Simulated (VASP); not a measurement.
# MoS2 in VASP: further runs

MoS2 is run at these levels: PBE+D3(BJ); tasks: single point.

All numbers are computed with VASP 6.6.1; they aren't measurements. Logs are shortened: lines on timing, memory, paths and dates and some standing lists are left out, and cuts for length are marked.

### 1 The cell of the first run

The cell holds a slab with vacuum, 6 atoms: a = 3.154 Å, b = 3.154 Å, c = 23.770 Å, α = 90.00°, β = 90.00°, γ = 120.00°.

### 2 Single point, PBE+D3(BJ)

Contents of INCAR:

```
SYSTEM = MoS2
PREC = Accurate ; ENCUT = 400
EDIFF = 1E-6 ; ISMEAR = 0
SIGMA = 0.05 ; LREAL = .False.
LASPH = .True. ; NELM = 120
ALGO = Normal ; ISIF = 2
LWAVE = .False. ; LCHARG = .False.
LDIPOL = .True. ; IDIPOL = 3
DIPOL = 0.5 0.5 0.401 ; GGA = PE
IVDW = 12 ; NBANDS = 35
GGA_COMPAT = .False. ; NELMDL = -8
```

Contents of KPOINTS:

```
Automatic mesh
0
Gamma
  9 9 1
  0 0 0
```

Contents of POSCAR:

```
MoS2
1.0
    3.1540350539      0.0000000000      0.0000000000
   -1.5770175269      2.7314744811      0.0000000000
    0.0000000000      0.0000000000     23.7698275840
Mo S
2 4
Direct
    0.0000000000      0.0000000000      0.2552587676
    0.0000000000      0.3333333333      0.5465908679
    0.3333333333      0.6666666667      0.3212019004
    0.3333333333      0.6666666667      0.1893156349
    0.3333333333      1.0000000000      0.6125340006
    0.3333333333      1.0000000000      0.4806477351
```

Potentials or basis: VASP PAW PBE potentials, release 64 (Mo_sv, S).

Run with:

```bash
> cat potpaw_PBE.64/Mo_sv/POTCAR potpaw_PBE.64/S/POTCAR > POTCAR
> mpirun -np 1 vasp_std > vasp.out
```

OUTCAR:

```text
SYSTEM = MoS2
   PREC = Accurate
   ENCUT = 400
   EDIFF = 1E-6
   ISMEAR = 0
   LREAL = .False.
   LASPH = .True.
   NELM = 120
   ISIF = 2
   GGA = PE
   IVDW = 12
   NELMDL = -8
 IVDW          = 12

 ion  position               nearest neighbor table
   1  0.000  0.000  0.255-   4 2.40   4 2.40   4 2.40   3 2.40   3 2.40   3 2.40
   2  0.000  0.333  0.547-   5 2.40   5 2.40   5 2.40   6 2.40   6 2.40   6 2.40
   3  0.333  0.667  0.321-   1 2.40   1 2.40   1 2.40
   4  0.333  0.667  0.189-   1 2.40   1 2.40   1 2.40
   5  0.333  0.000  0.613-   2 2.40   2 2.40   2 2.40
   6  0.333  0.000  0.481-   2 2.40   2 2.40   2 2.40

  LATTYP: Found a hexagonal cell.
 ALAT       =     3.1540350539
 C/A-ratio  =     7.5363232107

  Lattice vectors:

 A1 = (   3.1540350539,   0.0000000000,   0.0000000000)
 A2 = (  -1.5770175269,   2.7314744811,   0.0000000000)
 A3 = (   0.0000000000,   0.0000000000,  23.7698275840)

Analysis of symmetry for initial positions (statically):
=====================================================================
 Subroutine PRICEL returns:
 Original cell was already a primitive cell.

 Routine SETGRP: Setting up the symmetry group for a
 hexagonal supercell.

 Subroutine GETGRP returns: Found  2 space group operations
 (whereof  1 operations were pure point group operations)
 out of a pool of 24 trial point group operations.

The static configuration has the point symmetry C_1 .
 The point group associated with its full space group is C_2 .

Analysis of symmetry for dynamics (positions and initial velocities):
=====================================================================
 Subroutine PRICEL returns:
 Original cell was already a primitive cell.

 Routine SETGRP: Setting up the symmetry group for a
 hexagonal supercell.

 Subroutine GETGRP returns: Found  2 space group operations
 (whereof  1 operations were pure point group operations)
 out of a pool of 24 trial point group operations.

The dynamic configuration has the point symmetry C_1 .
 The point group associated with its full space group is C_2 .

 Subroutine INISYM returns: Found  2 space group operations
 (whereof  1 operations are pure point group operations),
 and found     1 'primitive' translations

----------------------------------------------------------------------------------------

                                     Primitive cell

  volume of cell :     204.7810

  direct lattice vectors                    reciprocal lattice vectors
[... 105 lines left out ...]
   NELECT =      52.0000    total number of electrons
   NUPDOWN=      -1.0000    fix difference up-down
   EMIN   =  10.00;   EMAX   =-10.00  energy-range for DOS
   EFERMI =   0.00;   METHOD = LEGACY
   ISMEAR =     0;   SIGMA  =   0.05  broadening in eV -4-tet -1-fermi 0-gaus
   EFERMI_NEDOS =   21; number of points for ismear=-14 and -15
   IALGO  =     38    algorithm
   IMIX   =      4    mixing-type and parameters
     AMIX     =   0.40;   BMIX     =  1.00
     AMIX_MAG =   1.60;   BMIX_MAG =  1.00
  volume/ion in A,a.u.               =      34.13       230.32
  Fermi-wavevector in a.u.,A,eV,Ry     =   1.036683  1.959047 14.622344  1.074712
  Thomas-Fermi vector in A             =   2.171085
   LORBIT       =      0    0 simple, 1 ext, 2 COOP (PROOUT), +10 PAW based schemes
   GGA     = PE    functional components
   LHFCALC =     F    Hartree Fock is set to
   AEXX    =    0.0000 exact exchange contribution
   IVDW    =    12    specifies the selected vdW correction
   LEPSILON=     F    determine dielectric tensor
   LRPA    =     F    only Hartree local field effects (RPA)
 non-spin polarized calculation
 Gauss-broadening in eV      SIGMA  =   0.05
  energy-cutoff  :      400.00
  volume of cell :      204.78
 maximum number of plane-waves:      3743
 NGX is ok and might be reduce to    24
   NGX = 11   NGY = 11   NGZ = 77

 dipolmoment           0.000000      0.000000      0.000010 electrons x Angstroem

 number of electron      51.9999997 magnetization

 dipolmoment           0.000000      0.000000     -0.000003 electrons x Angstroem

 Free energy of the ion-electron system (eV)
  ---------------------------------------------------
  ext. energy  EPLUGINS =         0.00000000
  ---------------------------------------------------
  free energy    TOTEN  =       -43.67745752 eV

  energy without entropy =      -43.67745752  energy(sigma->0) =      -43.67745752

 E-fermi :   1.1815     XC(G=0):  -6.1611

 val. band max:        0.8802646957   @ k =   0.0000   0.0000   0.0000
 cond. band min:       2.5413276427   @ k =   0.3333   0.3333   0.0000
 fundamental gap:      1.6610629469
 Fermi energy:         1.1815313974

 k-point     1 :       0.0000    0.0000    0.0000
  band No.  band energies     occupation
      1     -60.0686      2.00000
      2     -60.0685      2.00000
      3     -34.2319      2.00000
      4     -34.2319      2.00000
      5     -33.9929      2.00000
      6     -33.9929      2.00000
[... 901 lines left out ...]
     34       5.5553      0.00000
     35       7.6614      0.00000

 [... further k-points ...]

------------------------ aborting loop because EDIFF is reached ----------------------------------------

 vacuum level on the upper side and lower side of the slab       (xc-potential included)        -0.147        -0.148

 Edisp (eV)   -2.10224

 E8    (eV) :    -0.8796

  FORCE on cell =-STRESS in cart. coord.  units (eV):
  Direction    XX          YY          ZZ          XY          YZ          ZX
  --------------------------------------------------------------------------------------
  -------------------------------------------------------------------------------------
  Total      -0.42002    -0.40866    -0.84926    -0.00983     0.04331    -0.02501
  in kB      -3.28615    -3.19732    -6.64448    -0.07693     0.33888    -0.19565
  external pressure =       -4.38 kB  Pullay stress =        0.00 kB

 VOLUME and BASIS-vectors are now :
 -----------------------------------------------------------------------------
  energy-cutoff  :      400.00
  volume of cell :      204.78
      direct lattice vectors                 reciprocal lattice vectors
     3.154035054  0.000000000  0.000000000     0.317054181  0.183051317  0.000000000
    -1.577017527  2.731474481  0.000000000     0.000000000  0.366102633  0.000000000
     0.000000000  0.000000000 23.769827584     0.000000000  0.000000000  0.042070141

 POSITION                                       TOTAL-FORCE (eV/Angst)
 -----------------------------------------------------------------------------------
      0.00000      0.00000      6.06746         0.000885     -0.001938      0.034036
     -0.52567      0.91049     12.99237        -0.001236      0.001735     -0.034036
     -0.00000      1.82098      7.63491         0.005317     -0.008087      0.049631
     -0.00000      1.82098      4.50000        -0.000373     -0.000070      0.015635
      1.05135      0.00000     14.55983        -0.000247     -0.000288     -0.015635
      1.05135      0.00000     11.42491        -0.004345      0.008648     -0.049631
 -----------------------------------------------------------------------------------
    total drift:                               -0.000043     -0.000025     -0.000081

  FREE ENERGIE OF THE ION-ELECTRON SYSTEM (eV)
  ---------------------------------------------------
  free  energy   TOTEN  =       -45.7797008554 eV

  energy  without entropy=      -45.7797008554  energy(sigma->0) =      -45.77970086

 vacuum level on the upper side and lower side of the slab         6.540         6.539
```

stdout:

```text
POSCAR found type information on POSCAR MoS
 POSCAR found :  2 types and       6 ions
 scaLAPACK will be used
 LDA part: xc-table for (Slater+PW92), standard interpolation
 POSCAR, INCAR and KPOINTS ok, starting setup
 FFT: planning ... GRIDC
 FFT: planning ... GRID_SOFT
 FFT: planning ... GRID
 WAVECAR not read
 entering main loop
```

It took 5 min on 1 thread of AMD EPYC 9R45 (Zen 5), shared host; peak memory 0.29 GiB.

What came out:

```yaml
Free_energy: -45.7797 eV
Largest_force: 0.051 eV/Å
Band_gap_on_the_k_mesh: 1.66 eV, indirect (least direct gap 1.77 eV)
Dispersion_energy_per_atom: -0.350 eV
```

Forces on the atoms (eV/Å):
```
Mo   0.001 -0.002  0.034
Mo  -0.001  0.002 -0.034
S    0.005 -0.008  0.050
S    0.000  0.000  0.016
S    0.000  0.000 -0.016
S   -0.004  0.009 -0.050
```

Levels at points of the mesh, in eV from the valence-band top:
```tsv
k point	band 23	band 24	band 25	band 26	band 27	band 28	band 29	band 30
(0.00, 0.00, 0.00)	-1.57	-1.57	-0.34	0.00	2.71	2.71	2.72	2.72
```

### 3 Single point, PBE+D3(BJ)

Contents of INCAR:

```
SYSTEM = MoS2
ALGO = Normal
DIPOL = 0.5 0.5 0.401
EDIFF = 1E-6
ENCUT = 400
GGA = PE
GGA_COMPAT = .False.
IDIPOL = 3
ISIF = 2
ISMEAR = 0
IVDW = 12
LASPH = .True.
LCHARG = .True.
LDIPOL = .True.
LELF = .True.
LREAL = .False.
LVACPOTAV = .True.
LVHAR = .True.
LWAVE = .False.
NBANDS = 35
NELM = 120
NELMDL = -8
PREC = Accurate
SIGMA = 0.05
```

Contents of KPOINTS:

```
k-points
0
Gamma
  9 9 1
  0 0 0
```

Contents of POSCAR:

```
MoS2
1.0
    3.1540350539      0.0000000000      0.0000000000
   -1.5770175269      2.7314744811      0.0000000000
    0.0000000000      0.0000000000     23.7698275840
Mo S
2 4
Direct
    0.0000000000      0.0000000000      0.2552587676
    0.0000000000      0.1666666667      0.5465908679
    0.3333333333      0.6666666667      0.3212019004
    0.3333333333      0.6666666667      0.1893156349
    0.3333333333      0.8333333333      0.6125340006
    0.3333333333      0.8333333333      0.4806477351
```

Potentials or basis: VASP PAW PBE potentials, release 64 (Mo_sv, S).

Run with:

```bash
> cat potpaw_PBE.64/Mo_sv/POTCAR potpaw_PBE.64/S/POTCAR > POTCAR
> mpirun -np 1 vasp_std > vasp.out
```

It took 4.5 min on 1 thread of AMD EPYC 9R45 (Zen 5), shared host; peak memory 0.29 GiB.

It converged, with:

- Free energy: -45.7729 eV
- Largest force: 0.032 eV/Å
- Band gap on the k mesh: 1.65 eV, indirect (least direct gap 1.77 eV)
- Dispersion energy per atom: -0.350 eV

Forces on the atoms (eV/Å):
```
Mo   0.001 -0.002  0.030
Mo  -0.001  0.002 -0.030
S    0.005 -0.008  0.030
S    0.000  0.000  0.015
S    0.000  0.000 -0.015
S   -0.005  0.009 -0.030
```

Levels at points of the mesh, in eV from the valence-band top:
```
           k point  band 22  band 23  band 24  band 25  band 26  band 27  band 28  band 29  band 30  band 31
(0.00, 0.00, 0.00)    -1.58    -1.57    -1.57    -0.35     0.00     2.70     2.70     2.71     2.72     2.93
```
